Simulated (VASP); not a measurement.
# CmAs (P6_3/mmc) in VASP: single point with PBE

Aim: the single point of CmAs with PBE.

All numbers are computed with VASP 6.6.1; they aren't measurements. Logs are shortened: lines on timing, memory, paths and dates and some standing lists are left out, and cuts for length are marked.

## 1. The cell of the first run

The structure is hexagonal, space group P6_3/mmc (No. 194). Conventional cell: a = 5.048 Å, b = 5.048 Å, c = 13.430 Å, α = 90.00°, β = 90.00°, γ = 120.00°. Within 3.8 Å of Cm (site symmetry -6m2) lie 3 As at 2.91 Å. Within 3.8 Å of As (site symmetry -6m2) lie 3 Cm at 2.91 Å.

## 2. Single point, PBE, collinear spin

File INCAR:

```
ALGO = Normal
EDIFF = 1E-6
ENCUT = 520
GGA = PE
ISIF = 2
ISMEAR = 0
ISPIN = 2
LASPH = T
LCHARG = T
LELF = T
LMAXMIX = 6
LORBIT = 11
LREAL = F
LVHAR = T
LWAVE = F
MAGMOM = 7 7 0 0
NBANDS = 35
NELM = 150
PREC = Accurate
SIGMA = 0.05
```

File KPOINTS:

```
k-points
0
Gamma
  4 4 2
```

File POSCAR:

```
CmAs
1.0
    5.0484805813      0.0000000000      0.0000000000
   -2.5242402908      4.3721124340      0.0000000000
    0.0000000000      0.0000000000     13.4301410343
Cm As
2 2
Direct
    0.3333333333      0.6666666667      0.2500000000
    0.6666666667      0.3333333333      0.7500000000
    0.3333333333      0.6666666667      0.7500000000
    0.6666666667      0.3333333333      0.2500000000
```

Potentials or basis: VASP PAW PBE potentials, release 64 (Cm, As).

Started as:

```console
cat potpaw_PBE.64/Cm/POTCAR potpaw_PBE.64/As/POTCAR > POTCAR
mpirun -np 1 vasp_std > vasp.out
```

OUTCAR:

```text
EDIFF = 1E-6
   ENCUT = 520
   GGA = PE
   ISIF = 2
   ISMEAR = 0
   ISPIN = 2
   LASPH = T
   LORBIT = 11
   LREAL = F
   NELM = 150
   PREC = Accurate

 ion  position               nearest neighbor table
   1  0.333  0.667  0.250-   4 2.91   4 2.91   4 2.91
   2  0.667  0.333  0.750-   3 2.91   3 2.91   3 2.91
   3  0.333  0.667  0.750-   2 2.91   2 2.91   2 2.91
   4  0.667  0.333  0.250-   1 2.91   1 2.91   1 2.91

  LATTYP: Found a hexagonal cell.
 ALAT       =     5.0484805813
 C/A-ratio  =     2.6602342661

  Lattice vectors:

 A1 = (   5.0484805813,   0.0000000000,   0.0000000000)
 A2 = (  -2.5242402908,   4.3721124340,   0.0000000000)
 A3 = (   0.0000000000,   0.0000000000,  13.4301410343)

Analysis of symmetry for initial positions (statically):
=====================================================================
 Subroutine PRICEL returns:
 Original cell was already a primitive cell.

 Routine SETGRP: Setting up the symmetry group for a
 hexagonal supercell.

 Subroutine GETGRP returns: Found 24 space group operations
 (whereof 12 operations were pure point group operations)
 out of a pool of 24 trial point group operations.

The static configuration has the point symmetry D_3d.
 The point group associated with its full space group is D_6h.

Analysis of symmetry for dynamics (positions and initial velocities):
=====================================================================
 Subroutine PRICEL returns:
 Original cell was already a primitive cell.

 Routine SETGRP: Setting up the symmetry group for a
 hexagonal supercell.

 Subroutine GETGRP returns: Found 24 space group operations
 (whereof 12 operations were pure point group operations)
 out of a pool of 24 trial point group operations.

The dynamic configuration has the point symmetry D_3d.
 The point group associated with its full space group is D_6h.

Analysis of structural, dynamic, and magnetic symmetry:
=====================================================================
 Subroutine PRICEL returns:
 Original cell was already a primitive cell.

 Routine SETGRP: Setting up the symmetry group for a
 hexagonal supercell.

 Subroutine GETGRP returns: Found 24 space group operations
 (whereof 12 operations were pure point group operations)
 out of a pool of 24 trial point group operations.

The overall configuration has the point symmetry D_3d.
 The point group associated with its full space group is D_6h.

 Subroutine INISYM returns: Found 24 space group operations
 (whereof 12 operations are pure point group operations),
 and found     1 'primitive' translations

----------------------------------------------------------------------------------------

                                     Primitive cell

  volume of cell :     296.4371

  direct lattice vectors                    reciprocal lattice vectors
     5.048480581  0.000000000  0.000000000     0.198079399  0.114361194  0.000000000
    -2.524240291  4.372112434  0.000000000     0.000000000  0.228722389  0.000000000
     0.000000000  0.000000000 13.430141034     0.000000000  0.000000000  0.074459382

  length of vectors
     5.048480581  5.048480581 13.430141034     0.228722389  0.228722389  0.074459382

  position of ions in fractional coordinates (direct lattice)
     0.333333333  0.666666667  0.250000000
     0.666666667  0.333333333  0.750000000
     0.333333333  0.666666667  0.750000000
     0.666666667  0.333333333  0.250000000

  ion indices of the primitive-cell ions
   primitive index   ion index
                 1           1
                 2           2
                 3           3
                 4           4

----------------------------------------------------------------------------------------

 KPOINTS: k-points

Automatic generation of k-mesh.
 Grid dimensions read from file:
 generate k-points for:    4    4    2

 Generating k-lattice:

  Cartesian coordinates                     Fractional coordinates (reciprocal lattice)
     0.049519850  0.028590299  0.000000000     0.250000000  0.000000000  0.000000000
     0.000000000  0.057180597  0.000000000     0.000000000  0.250000000  0.000000000
     0.000000000  0.000000000  0.037229691     0.000000000  0.000000000  0.500000000

  Length of vectors
     0.057180597  0.057180597  0.037229691

  Shift w.r.t. Gamma in fractional coordinates (k-lattice)
     0.000000000  0.000000000  0.000000000

 Subroutine IBZKPT returns following result:
 ===========================================

 Found      8 irreducible k-points:

 Following reciprocal coordinates:
            Coordinates               Weight
  0.000000  0.000000  0.000000      1.000000
  0.250000 -0.000000  0.000000      6.000000
  0.500000 -0.000000  0.000000      3.000000
  0.250000  0.250000  0.000000      6.000000
  0.000000  0.000000  0.500000      1.000000
  0.250000 -0.000000  0.500000      6.000000
  0.500000 -0.000000  0.500000      3.000000
  0.250000  0.250000  0.500000      6.000000
   k-points           NKPTS =      8   k-points in BZ     NKDIM =      8   number of bands    NBANDS=     35
   number of dos      NEDOS =    301   number of ions     NIONS =      4
   total plane-waves  NPLWV = 160000
   dimension x,y,z NGX =    40 NGY =   40 NGZ =  100
   dimension x,y,z NGXF=    80 NGYF=   80 NGZF=  200
   ions per type =               2   2
   NGX,Y,Z   is equivalent  to a cutoff of  13.17, 13.17, 12.38 a.u.
   NGXF,Y,Z  is equivalent  to a cutoff of  26.34, 26.34, 24.76 a.u.
 SYSTEM =  unknown system
   PREC   = accura    normal or accurate (medium, high low for compatibility)
   ISTART =      0    job   : 0-new  1-cont  2-samecut
   ICHARG =      2    charge: 1-file 2-atom 10-const
   ISPIN  =      2    spin polarized calculation?
   LNONCOLLINEAR =      F non collinear calculations
   LSORBIT =      F    spin-orbit coupling
   LASPH  =      T    aspherical Exc in radial PAW
   ENCUT  =  520.0 eV  38.22 Ry    6.18 a.u.   9.39  9.39 24.97*2*pi/ulx,y,z
   NELM   =    150;   NELMIN=  2; NELMDL= -5     # of ELM steps
   EDIFF  = 0.1E-05   stopping-criterion for ELM
   LREAL  =      F    real-space projection
   EDIFFG = 0.1E-04   stopping-criterion for IOM
   NSW    =      0    number of steps for IOM
   IBRION =     -1    ionic relax: 0-MD 1-quasi-New 2-CG
   NFREE  =      0    steps in history (QN), initial steepest desc. (CG)
   ISIF   =      2    stress and relaxation
   ISYM   =      2    0-nonsym 1-usesym 2-fastsym
   POTIM  = 0.5000    time-step for ionic-motion
   TEBEG  =    0.0;   TEEND  =   0.0 temperature during run
   PSTRESS=    0.0 pullay stress
   NELECT =      46.0000    total number of electrons
   NUPDOWN=      -1.0000    fix difference up-down
   EMIN   =  10.00;   EMAX   =-10.00  energy-range for DOS
   EFERMI =   0.00;   METHOD = LEGACY
   ISMEAR =     0;   SIGMA  =   0.05  broadening in eV -4-tet -1-fermi 0-gaus
   EFERMI_NEDOS =   21; number of points for ismear=-14 and -15
   IALGO  =     38    algorithm
   IMIX   =      4    mixing-type and parameters
     AMIX     =   0.40;   BMIX     =  1.00
     AMIX_MAG =   1.60;   BMIX_MAG =  1.00
  volume/ion in A,a.u.               =      74.11       500.11
  Fermi-wavevector in a.u.,A,eV,Ry     =   0.879731  1.662451 10.529912  0.773927
  Thomas-Fermi vector in A             =   1.999995
   LORBIT       =     11    0 simple, 1 ext, 2 COOP (PROOUT), +10 PAW based schemes
   GGA     = PE    functional components
   LHFCALC =     F    Hartree Fock is set to
   AEXX    =    0.0000 exact exchange contribution
   IVDW    =     0    specifies the selected vdW correction
   LEPSILON=     F    determine dielectric tensor
   LRPA    =     F    only Hartree local field effects (RPA)
 spin polarized calculation
 Gauss-broadening in eV      SIGMA  =   0.05
  energy-cutoff  :      520.00
  volume of cell :      296.44
 maximum number of plane-waves:      8030
 NGX is ok and might be reduce to    40
   NGX = 19   NGY = 19   NGZ = 49

 number of electron      46.0000000 magnetization      14.0006828

 Free energy of the ion-electron system (eV)
  ---------------------------------------------------
  ext. energy  EPLUGINS =         0.00000000
  ---------------------------------------------------
  free energy    TOTEN  =       -45.00984612 eV

  energy without entropy =      -45.00984612  energy(sigma->0) =      -45.00984612

 E-fermi :   0.1006     XC(G=0):  -5.5223

 val. band max:       -0.1244530401   @ k =   0.0000   0.0000   0.0000
 cond. band min:       0.4163453900   @ k =   0.0000   0.0000   0.0000
 fundamental gap:      0.5407984302
 Fermi energy:         0.1006107887

 spin component 1

 k-point     1 :       0.0000    0.0000    0.0000
  band No.  band energies     occupation
      1     -52.2603      1.00000
      2     -52.2603      1.00000
      3     -22.2884      1.00000
      4     -22.2884      1.00000
      5     -21.9786      1.00000
      6     -21.9786      1.00000
[... 293 lines left out ...]
     34       1.7571      0.00000
     35       1.8385      0.00000
 Fermi energy:         0.1006107887

 spin component 2

 k-point     1 :       0.0000    0.0000    0.0000
  band No.  band energies     occupation
      1     -48.5425      1.00000
      2     -48.5425      1.00000
      3     -19.6458      1.00000
      4     -19.6456      1.00000
      5     -19.2463      1.00000
      6     -19.2463      1.00000
[... 293 lines left out ...]
     34       2.5970      0.00000
     35       2.7592      0.00000

------------------------ aborting loop because EDIFF is reached ----------------------------------------

  FORCE on cell =-STRESS in cart. coord.  units (eV):
  Direction    XX          YY          ZZ          XY          YZ          ZX
  --------------------------------------------------------------------------------------
  -------------------------------------------------------------------------------------
  Total       -6.8900472     -6.8900472     -0.4016588      0.0000000      0.0000000      0.0000000
  in kB      -37.2391872    -37.2391872     -2.1708773      0.0000000      0.0000000      0.0000000
  external PRESSURE =     -25.5497506 kB  Pullay stress =       0.0000000 kB

 VOLUME and BASIS-vectors are now :
 -----------------------------------------------------------------------------
  energy-cutoff  :      520.00
  volume of cell :      296.44
      direct lattice vectors                 reciprocal lattice vectors
     5.048480581  0.000000000  0.000000000     0.198079399  0.114361194  0.000000000
    -2.524240291  4.372112434  0.000000000     0.000000000  0.228722389  0.000000000
     0.000000000  0.000000000 13.430141034     0.000000000  0.000000000  0.074459382

 POSITION                                       TOTAL-FORCE (eV/Angst)
 -----------------------------------------------------------------------------------
     -0.00000      2.91474      3.35754         0.000000      0.000000      0.000000
      2.52424      1.45737     10.07261        -0.000000      0.000000      0.000000
     -0.00000      2.91474     10.07261        -0.000000     -0.000000     -0.000000
      2.52424      1.45737      3.35754        -0.000000      0.000000     -0.000000
 -----------------------------------------------------------------------------------
    total drift:                               -0.000000      0.000000      0.000000

  FREE ENERGIE OF THE ION-ELECTRON SYSTEM (eV)
  ---------------------------------------------------
  free  energy   TOTEN  =       -45.0098461193 eV

  energy  without entropy=      -45.0098461193  energy(sigma->0) =      -45.00984612

 total charge

# of ion       s       p       d       f       tot
--------------------------------------------------
    1        2.178   6.241   0.530   7.090  16.039
    2        2.178   6.241   0.530   7.090  16.039
    3        1.213   1.560   0.005   0.000   2.778
    4        1.213   1.560   0.005   0.000   2.778
--------------------------------------------------
tot          6.781  15.601   1.071  14.180  37.633

 magnetization (x)

# of ion       s       p       d       f       tot
--------------------------------------------------
    1        0.036  -0.121   0.127   6.670   6.712
    2        0.036  -0.121   0.127   6.670   6.712
    3       -0.007  -0.037   0.002   0.000  -0.041
    4       -0.007  -0.037   0.002   0.000  -0.041
--------------------------------------------------
tot          0.058  -0.315   0.258  13.341  13.342
```

Run time: 6.7 min. Hardware: 1 thread of Intel Xeon Platinum 8559C (Emerald Rapids), shared host; peak memory 0.57 GiB.

Results:

| Quantity | Value |
| --- | --- |
| Free energy | -45.0098 eV |
| Pressure | -2.6 GPa |
| Band gap on the k mesh | 0.54 eV |
| Net moment | 14.00 μB per cell |
| Site moments | Cm +6.71; As -0.04 μB |
| Valence electrons inside the program's atomic spheres | Cm 16.04; As 2.78 |

Levels at points of the mesh, in eV from the valence-band top:
Spin up:
```
           k point  band 28  band 29  band 30  band 31  band 32  band 33
(0.00, 0.00, 0.00)    -1.22    -0.31     0.00     0.54     1.07     2.48
(0.50, 0.00, 0.00)    -0.47    -0.12    -0.11     1.41     1.60     2.10
(0.00, 0.00, 0.50)    -1.22    -0.19    -0.19     0.84     0.84     2.50
(0.50, 0.00, 0.50)    -0.48    -0.12    -0.12     1.51     1.51     2.14
```
Spin down:
```tsv
k point	band 13	band 14	band 15	band 16	band 17	band 18	band 19	band 20
(0.00, 0.00, 0.00)	-0.94	-0.94	-0.43	-0.23	0.79	1.03	1.07	1.07
(0.50, 0.00, 0.00)	-0.44	-0.41	-0.27	-0.26	1.02	1.02	1.04	1.05
(0.00, 0.00, 0.50)	-0.94	-0.94	-0.34	-0.34	0.92	0.92	1.07	1.07
(0.50, 0.00, 0.50)	-0.43	-0.43	-0.26	-0.26	1.02	1.02	1.05	1.05
```

Caveat: the magnetic or orbital state may not be the lowest; spin-orbit coupling is left out, which moves the levels of the heavy elements. A k mesh can miss the band edges.
